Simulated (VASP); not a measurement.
# WC (P6_3/mmc) in VASP: a series of runs

WC is run at these levels: PBE; tasks: single point, relaxation of cell and atoms.

Program: VASP 6.6.1. These are calculated values, not measurements. Logs are shortened: lines on timing, memory, paths and dates and some standing lists are left out, and cuts for length are marked.

## Step 1: The cell of the first run

The structure is hexagonal, space group P6_3/mmc (No. 194). Conventional cell: a = 2.974 Å, b = 2.974 Å, c = 11.047 Å, α = 90.00°, β = 90.00°, γ = 120.00°. Within 3.0 Å of W (site symmetry 3m) lie 6 C at 2.19 to 2.22 Å and 7 W at 2.81 to 2.97 Å. Within 3.0 Å of C (site symmetry -6m2) lie 6 W at 2.22 Å and 6 C at 2.97 Å. Within 3.0 Å of C (site symmetry -3m) lie 6 W at 2.19 Å and 6 C at 2.97 Å.

## Step 2: Single point, PBE

Input file INCAR:

```
  PREC = Accurate
  ENCUT = 520
  EDIFF = 1E-6
  ISMEAR = 0
  SIGMA = 0.1
  LREAL = False
  LASPH = True
  NELM = 60
  ALGO = Normal
  ISIF = 2
  LWAVE = False
  LCHARG = True
  GGA = PE
  LELF = True
  LVHAR = True
  NBANDS = 46
```

Input file KPOINTS:

```
Automatic mesh
0
Gamma
  6 6 2
```

Input file POSCAR:

```
WC
1.0
    2.9740893331      0.0000000000      0.0000000000
   -1.4870446665      2.5756369155      0.0000000000
    0.0000000000      0.0000000000     11.0473406482
W C
4 4
Direct
    0.3333333333      0.6666666667      0.8770723317
    0.6666666667      0.3333333333      0.1229276683
    0.6666666667      0.3333333333      0.3770723317
    0.3333333333      0.6666666667      0.6229276683
    0.6666666667      0.3333333333      0.7500000000
    0.0000000000      0.0000000000      0.0000000000
    0.3333333333      0.6666666667      0.2500000000
    0.0000000000      0.0000000000      0.5000000000
```

Potentials or basis: VASP PAW PBE potentials, release 64 (W_sv, C).

The run is started by

```
cat potpaw_PBE.64/W_sv/POTCAR potpaw_PBE.64/C/POTCAR > POTCAR
mpirun -np 1 vasp_std > vasp.out
```

OUTCAR:

```text
PREC = Accurate
   ENCUT = 520
   EDIFF = 1E-6
   ISMEAR = 0
   LREAL = False
   LASPH = True
   NELM = 60
   ISIF = 2
   GGA = PE

 ion  position               nearest neighbor table
   1  0.333  0.667  0.877-   6 2.19   6 2.19   6 2.19   5 2.22   5 2.22   5 2.22   4 2.81   2 3.21
                             2 3.21   2 3.21
   2  0.667  0.333  0.123-   6 2.19   6 2.19   6 2.19   7 2.22   7 2.22   7 2.22   3 2.81   1 3.21
                             1 3.21   1 3.21
   3  0.667  0.333  0.377-   8 2.19   8 2.19   8 2.19   7 2.22   7 2.22   7 2.22   2 2.81   4 3.21
                             4 3.21   4 3.21
   4  0.333  0.667  0.623-   8 2.19   8 2.19   8 2.19   5 2.22   5 2.22   5 2.22   1 2.81   3 3.21
                             3 3.21   3 3.21
   5  0.667  0.333  0.750-   1 2.22   4 2.22   1 2.22   4 2.22   1 2.22   4 2.22
   6  0.000  0.000  0.000-   1 2.19   2 2.19   1 2.19   2 2.19   2 2.19   1 2.19
   7  0.333  0.667  0.250-   2 2.22   3 2.22   2 2.22   3 2.22   2 2.22   3 2.22
   8  0.000  0.000  0.500-   3 2.19   4 2.19   4 2.19   3 2.19   3 2.19   4 2.19

  LATTYP: Found a hexagonal cell.
 ALAT       =     2.9740893331
 C/A-ratio  =     3.7145288560

  Lattice vectors:

 A1 = (   2.9740893331,   0.0000000000,   0.0000000000)
 A2 = (  -1.4870446665,   2.5756369155,   0.0000000000)
 A3 = (   0.0000000000,   0.0000000000,  11.0473406482)

Analysis of symmetry for initial positions (statically):
=====================================================================
 Subroutine PRICEL returns:
 Original cell was already a primitive cell.

 Routine SETGRP: Setting up the symmetry group for a
 hexagonal supercell.

 Subroutine GETGRP returns: Found 24 space group operations
 (whereof 12 operations were pure point group operations)
 out of a pool of 24 trial point group operations.

The static configuration has the point symmetry D_3d.
 The point group associated with its full space group is D_6h.

Analysis of symmetry for dynamics (positions and initial velocities):
=====================================================================
 Subroutine PRICEL returns:
 Original cell was already a primitive cell.

 Routine SETGRP: Setting up the symmetry group for a
 hexagonal supercell.

 Subroutine GETGRP returns: Found 24 space group operations
 (whereof 12 operations were pure point group operations)
 out of a pool of 24 trial point group operations.

The dynamic configuration has the point symmetry D_3d.
 The point group associated with its full space group is D_6h.

 Subroutine INISYM returns: Found 24 space group operations
 (whereof 12 operations are pure point group operations),
 and found     1 'primitive' translations

----------------------------------------------------------------------------------------

                                     Primitive cell

  volume of cell :      84.6246

  direct lattice vectors                    reciprocal lattice vectors
     2.974089333  0.000000000  0.000000000     0.336237378  0.194126741  0.000000000
    -1.487044666  2.575636916  0.000000000     0.000000000  0.388253482  0.000000000
     0.000000000  0.000000000 11.047340648     0.000000000  0.000000000  0.090519522

  length of vectors
     2.974089333  2.974089333 11.047340648     0.388253482  0.388253482  0.090519522

  position of ions in fractional coordinates (direct lattice)
     0.333333333  0.666666667  0.877072332
     0.666666667  0.333333333  0.122927668
     0.666666667  0.333333333  0.377072332
     0.333333333  0.666666667  0.622927668
     0.666666667  0.333333333  0.750000000
     0.000000000  0.000000000  0.000000000
     0.333333333  0.666666667  0.250000000
     0.000000000  0.000000000  0.500000000

  ion indices of the primitive-cell ions
   primitive index   ion index
                 1           1
                 2           2
                 3           3
                 4           4
                 5           5
                 6           6
                 7           7
                 8           8

----------------------------------------------------------------------------------------

 KPOINTS: Automatic mesh

Automatic generation of k-mesh.
 Grid dimensions read from file:
 generate k-points for:    6    6    2

 Generating k-lattice:

  Cartesian coordinates                     Fractional coordinates (reciprocal lattice)
     0.056039563  0.032354457  0.000000000     0.166666667 -0.000000000  0.000000000
     0.000000000  0.064708914  0.000000000     0.000000000  0.166666667  0.000000000
     0.000000000  0.000000000  0.045259761     0.000000000  0.000000000  0.500000000

  Length of vectors
     0.064708914  0.064708914  0.045259761

  Shift w.r.t. Gamma in fractional coordinates (k-lattice)
     0.000000000  0.000000000  0.000000000

 Subroutine IBZKPT returns following result:
 ===========================================

 Found     14 irreducible k-points:

 Following reciprocal coordinates:
            Coordinates               Weight
  0.000000  0.000000  0.000000      1.000000
  0.166667  0.000000  0.000000      6.000000
  0.333333 -0.000000  0.000000      6.000000
  0.500000  0.000000  0.000000      3.000000
  0.166667  0.166667  0.000000      6.000000
  0.333333  0.166667  0.000000     12.000000
  0.333333  0.333333  0.000000      2.000000
  0.000000  0.000000  0.500000      1.000000
  0.166667  0.000000  0.500000      6.000000
  0.333333 -0.000000  0.500000      6.000000
  0.500000  0.000000  0.500000      3.000000
  0.166667  0.166667  0.500000      6.000000
  0.333333  0.166667  0.500000     12.000000
  0.333333  0.333333  0.500000      2.000000
   k-points           NKPTS =     14   k-points in BZ     NKDIM =     14   number of bands    NBANDS=     46
   number of dos      NEDOS =    301   number of ions     NIONS =      8
   total plane-waves  NPLWV =  48384
   dimension x,y,z NGX =    24 NGY =   24 NGZ =   84
   dimension x,y,z NGXF=    48 NGYF=   48 NGZF=  168
   ions per type =               4   4
   NGX,Y,Z   is equivalent  to a cutoff of  13.42, 13.42, 12.64 a.u.
   NGXF,Y,Z  is equivalent  to a cutoff of  26.83, 26.83, 25.28 a.u.
 SYSTEM =  unknown system
   PREC   = accura    normal or accurate (medium, high low for compatibility)
   ISTART =      0    job   : 0-new  1-cont  2-samecut
   ICHARG =      2    charge: 1-file 2-atom 10-const
   ISPIN  =      1    spin polarized calculation?
   LNONCOLLINEAR =      F non collinear calculations
   LSORBIT =      F    spin-orbit coupling
   LASPH  =      T    aspherical Exc in radial PAW
   ENCUT  =  520.0 eV  38.22 Ry    6.18 a.u.   5.53  5.53 20.54*2*pi/ulx,y,z
   NELM   =     60;   NELMIN=  2; NELMDL= -5     # of ELM steps
   EDIFF  = 0.1E-05   stopping-criterion for ELM
   LREAL  =      F    real-space projection
   EDIFFG = 0.1E-04   stopping-criterion for IOM
   NSW    =      0    number of steps for IOM
   IBRION =     -1    ionic relax: 0-MD 1-quasi-New 2-CG
   NFREE  =      0    steps in history (QN), initial steepest desc. (CG)
   ISIF   =      2    stress and relaxation
   ISYM   =      2    0-nonsym 1-usesym 2-fastsym
   POTIM  = 0.5000    time-step for ionic-motion
   TEBEG  =    0.0;   TEEND  =   0.0 temperature during run
   PSTRESS=    0.0 pullay stress
   NELECT =      72.0000    total number of electrons
   NUPDOWN=      -1.0000    fix difference up-down
   EMIN   =  10.00;   EMAX   =-10.00  energy-range for DOS
   EFERMI =   0.00;   METHOD = LEGACY
   ISMEAR =     0;   SIGMA  =   0.10  broadening in eV -4-tet -1-fermi 0-gaus
   EFERMI_NEDOS =   21; number of points for ismear=-14 and -15
   IALGO  =     38    algorithm
   IMIX   =      4    mixing-type and parameters
     AMIX     =   0.40;   BMIX     =  1.00
     AMIX_MAG =   1.60;   BMIX_MAG =  1.00
  volume/ion in A,a.u.               =      10.58        71.38
  Fermi-wavevector in a.u.,A,eV,Ry     =   1.551268  2.931472 32.741505  2.406433
  Thomas-Fermi vector in A             =   2.655812
   LORBIT       =      0    0 simple, 1 ext, 2 COOP (PROOUT), +10 PAW based schemes
   GGA     = PE    functional components
   LHFCALC =     F    Hartree Fock is set to
   AEXX    =    0.0000 exact exchange contribution
   IVDW    =     0    specifies the selected vdW correction
   LEPSILON=     F    determine dielectric tensor
   LRPA    =     F    only Hartree local field effects (RPA)
 non-spin polarized calculation
 Gauss-broadening in eV      SIGMA  =   0.10
  energy-cutoff  :      520.00
  volume of cell :       84.62
 maximum number of plane-waves:      2334
 NGX is ok and might be reduce to    24

 number of electron      72.0000001 magnetization

 Free energy of the ion-electron system (eV)
  ---------------------------------------------------
  ext. energy  EPLUGINS =         0.00000000
  ---------------------------------------------------
  free energy    TOTEN  =       -87.18590601 eV

  energy without entropy =      -87.16693149  energy(sigma->0) =      -87.17641875

 E-fermi :  11.7276     XC(G=0): -13.6878

 val. band max:       11.6976051066   @ k =   0.0000   0.0000   0.0000
 cond. band min:      11.7342788980   @ k =   0.1667   0.0000   0.5000
 fundamental gap:      0.0366737914
 Fermi energy:        11.7275691125

 k-point     1 :       0.0000    0.0000    0.0000
  band No.  band energies     occupation
      1     -63.0819      2.00000
      2     -63.0704      2.00000
      3     -63.0593      2.00000
      4     -63.0478      2.00000
      5     -27.6744      2.00000
      6     -27.4452      2.00000
[... 38 lines left out ...]
     45      12.8106      0.00000
     46      14.5754      0.00000

 k-point     2 :       0.1667    0.0000    0.0000
  band No.  band energies     occupation
      1     -63.0703      2.00000
      2     -63.0602      2.00000
      3     -63.0480      2.00000
      4     -63.0378      2.00000
      5     -27.6310      2.00000
      6     -27.4326      2.00000
[... 580 lines left out ...]
 k-point    14 :       0.3333    0.3333    0.5000
  band No.  band energies     occupation
      1     -63.0274      2.00000
      2     -63.0274      2.00000
      3     -63.0056      2.00000
      4     -63.0056      2.00000
      5     -27.5259      2.00000
      6     -27.5259      2.00000
[... 38 lines left out ...]
     45      16.7148      0.00000
     46      16.7148      0.00000

------------------------ aborting loop because EDIFF is reached ----------------------------------------

  FORCE on cell =-STRESS in cart. coord.  units (eV):
  Direction    XX          YY          ZZ          XY          YZ          ZX
  --------------------------------------------------------------------------------------
  -------------------------------------------------------------------------------------
  Total        0.3858769      0.3858769      0.5134276      0.0000000      0.0000000     -0.0000000
  in kB        7.3057184      7.3057184      9.7206070      0.0000000      0.0000000     -0.0000000
  external PRESSURE =       8.1106813 kB  Pullay stress =       0.0000000 kB

 VOLUME and BASIS-vectors are now :
 -----------------------------------------------------------------------------
  energy-cutoff  :      520.00
  volume of cell :       84.62
      direct lattice vectors                 reciprocal lattice vectors
     2.974089333  0.000000000  0.000000000     0.336237378  0.194126741  0.000000000
    -1.487044666  2.575636916  0.000000000     0.000000000  0.388253482  0.000000000
     0.000000000  0.000000000 11.047340648     0.000000000  0.000000000  0.090519522

 POSITION                                       TOTAL-FORCE (eV/Angst)
 -----------------------------------------------------------------------------------
     -0.00000      1.71709      9.68932        -0.000000      0.000000     -0.001879
      1.48704      0.85855      1.35802        -0.000000     -0.000000      0.001879
      1.48704      0.85855      4.16565        -0.000000     -0.000000     -0.001879
     -0.00000      1.71709      6.88169         0.000000     -0.000000      0.001879
      1.48704      0.85855      8.28551        -0.000000      0.000000      0.000000
      0.00000      0.00000      0.00000         0.000000     -0.000000      0.000000
     -0.00000      1.71709      2.76184         0.000000     -0.000000      0.000000
      0.00000      0.00000      5.52367         0.000000     -0.000000      0.000000
 -----------------------------------------------------------------------------------
    total drift:                                0.000000     -0.000000      0.000000

  FREE ENERGIE OF THE ION-ELECTRON SYSTEM (eV)
  ---------------------------------------------------
  free  energy   TOTEN  =       -87.1859060135 eV

  energy  without entropy=      -87.1669314910  energy(sigma->0) =      -87.17641875
```

Run time: 69 s. Hardware: 1 thread of AMD EPYC 7R13 (Zen 3), shared host; peak memory 0.19 GiB.

What came out:

| Property | Result |
| --- | --- |
| Free energy | -87.1859 eV |
| Pressure | 0.8 GPa |
| Band gap on the k mesh | zero (bands 36 and 37 overlap by 1.31 eV) |

Caveat: the k points lie up to 0.41 Å⁻¹ apart, too coarse for converged energies and pressures of a metal; spin-orbit coupling is left out, which moves the levels of the heavy elements.

## Step 3: Single point, PBE

This run uses another cell than the first one, of 12.34 Å³/atom.

Input file INCAR:

```
SYSTEM = WC
ALGO     = Normal         ! electronic algorithm
EDIFF    = 1E-6           ! SCF threshold, eV
ENCUT    = 520            ! plane-wave cutoff, eV
GGA      = PE             ! functional
ISIF     = 2              ! what is computed and relaxed
ISMEAR   = 0              ! smearing method
LASPH    = .True.         ! aspherical terms in the spheres
LCHARG   = .False.        ! write CHGCAR
LREAL    = .False.        ! projectors in reciprocal space
LWAVE    = .False.        ! write WAVECAR
NBANDS   = 46             ! bands
NELM     = 100            ! most SCF steps
PREC     = Accurate       ! precision mode
SIGMA    = 0.1            ! smearing width, eV
```

Input file KPOINTS:

```
k-points
0
Gamma
  6 6 2
  0 0 0
```

Input file POSCAR:

```
WC
1.0
    3.2587110000      0.0000000000      0.0000000000
   -1.6293555000      2.8221265100      0.0000000000
    0.0000000000      0.0000000000     10.7380368800
W C
4 4
Direct
    0.3333333300      0.6666666700      0.8750000000
    0.6666666700      0.3333333300      0.1250000000
    0.6666666700      0.3333333300      0.3750000000
    0.3333333300      0.6666666700      0.6250000000
    0.6666666700      0.3333333300      0.7500000000
    0.0000000000      0.0000000000      0.0000000000
    0.3333333300      0.6666666700      0.2500000000
    0.0000000000      0.0000000000      0.5000000000
```

Potentials or basis: VASP PAW PBE potentials, release 64 (W_sv, C).

The run is started by

```
cat potpaw_PBE.64/W_sv/POTCAR potpaw_PBE.64/C/POTCAR > POTCAR
mpirun -np 1 vasp_std > vasp.out
```

Wall time 63 s (1 thread of AMD EPYC 7R13 (Zen 3), shared host); peak memory 0.19 GiB.

It converged, with:

```yaml
Free_energy: -84.9607 eV
Pressure: -35.9 GPa
Largest_force: 1.437 eV/Å
Band_gap_on_the_k_mesh: zero (bands 36 and 37 overlap by 1.74 eV)
```

Forces on the atoms (eV/Å):
```
W    0.000  0.000  1.437
W    0.000  0.000 -1.437
W    0.000  0.000  1.437
W    0.000  0.000 -1.437
C    0.000  0.000  0.000
C    0.000  0.000  0.000
C    0.000  0.000  0.000
C    0.000  0.000  0.000
```

Stress tensor (GPa, compression positive):
```
-40.12   0.00   0.00
  0.00 -40.12   0.00
  0.00   0.00 -27.55
```

Levels at points of the mesh, in eV from the Fermi level:
| k point | band 32 | band 33 | band 34 | band 35 | band 36 | band 37 | band 38 | band 39 | band 40 | band 41 |
| --- | --- | --- | --- | --- | --- | --- | --- | --- | --- | --- |
| (0.00, 0.00, 0.00) | -1.77 | -1.43 | -1.43 | -0.65 | -0.65 | -0.62 | -0.58 | -0.44 | -0.44 | 0.36 |
| (0.50, 0.00, 0.00) | -2.92 | -1.87 | -1.74 | -1.48 | 1.02 | 1.04 | 1.20 | 1.41 | 1.46 | 1.59 |
| (0.00, 0.00, 0.50) | -2.64 | -1.44 | -1.44 | -1.44 | -1.44 | -0.71 | -0.71 | 0.39 | 0.39 | 0.39 |
| (0.50, 0.00, 0.50) | -2.75 | -2.62 | -2.62 | -0.11 | -0.11 | 1.15 | 1.15 | 1.66 | 1.66 | 1.70 |

Caveat: the k points lie up to 0.37 Å⁻¹ apart, too coarse for converged energies and pressures of a metal; spin-orbit coupling is left out, which moves the levels of the heavy elements; forces of over 1 eV/Å act on the atoms, so gaps and moduli don't describe the material at rest.

## Step 4: Single point, PBE

Input file INCAR:

```
ALGO = Normal
EDIFF = 1E-6
ENCUT = 520
GGA = PE
ISIF = 2
ISMEAR = 0
LASPH = True
LCHARG = False
LREAL = False
LWAVE = False
NBANDS = 46
NELM = 80
PREC = Accurate
SIGMA = 0.1
```

Input file KPOINTS:

```
k-points
0
Gamma
  12 12 4
```

Input file POSCAR:

```
WC
1.0
    2.9757155979      0.0000000000      0.0000000000
   -1.4878577989      2.5770453022      0.0000000000
    0.0000000000      0.0000000000     11.0292841925
W C
4 4
Direct
    0.3333333333      0.6666666667      0.8778643523
    0.6666666667      0.3333333333      0.1221356477
    0.6666666667      0.3333333333      0.3778643523
    0.3333333333      0.6666666667      0.6221356477
    0.6666666667      0.3333333333      0.7500000000
    0.0000000000      0.0000000000      0.0000000000
    0.3333333333      0.6666666667      0.2500000000
    0.0000000000      0.0000000000      0.5000000000
```

The run is started by

```
cat potpaw_PBE.64/W_sv/POTCAR potpaw_PBE.64/C/POTCAR > POTCAR
mpirun -np 1 vasp_std > vasp.out
```

Wall time 4 min (1 thread of AMD EPYC 7R13 (Zen 3), shared host); peak memory 0.28 GiB.

The run converged. Its results:

```yaml
Free_energy: -87.2002 eV
Pressure: 1.0 GPa
Largest_force: 0.004 eV/Å
Band_gap_on_the_k_mesh: zero (bands 36 and 37 overlap by 1.31 eV)
```

Forces on the atoms (eV/Å):
```
W    0.000  0.000 -0.004
W    0.000  0.000  0.004
W    0.000  0.000 -0.004
W    0.000  0.000  0.004
C    0.000  0.000  0.000
C    0.000  0.000  0.000
C    0.000  0.000  0.000
C    0.000  0.000  0.000
```

Levels at points of the mesh, in eV from the Fermi level:
```
           k point  band 33  band 34  band 35  band 36  band 37  band 38  band 39  band 40
(0.00, 0.00, 0.00)    -1.25    -1.12    -1.12    -0.03    -0.02    -0.02     0.07     0.07
(0.50, 0.00, 0.00)    -2.79    -1.58    -1.32     0.03     1.45     2.64     2.87     2.95
(0.00, 0.00, 0.50)    -0.81    -0.81    -0.81    -0.81    -0.81    -0.81     0.67     0.67
(0.50, 0.00, 0.50)    -2.48    -2.48    -0.78    -0.78     2.69     2.69     2.94     2.94
```

Caveat: spin-orbit coupling is left out, which moves the levels of the heavy elements.

(Part 1 of 2 ends here.)

The gap in the log of VASP goes by the Fermi energy; the results here count the filled bands.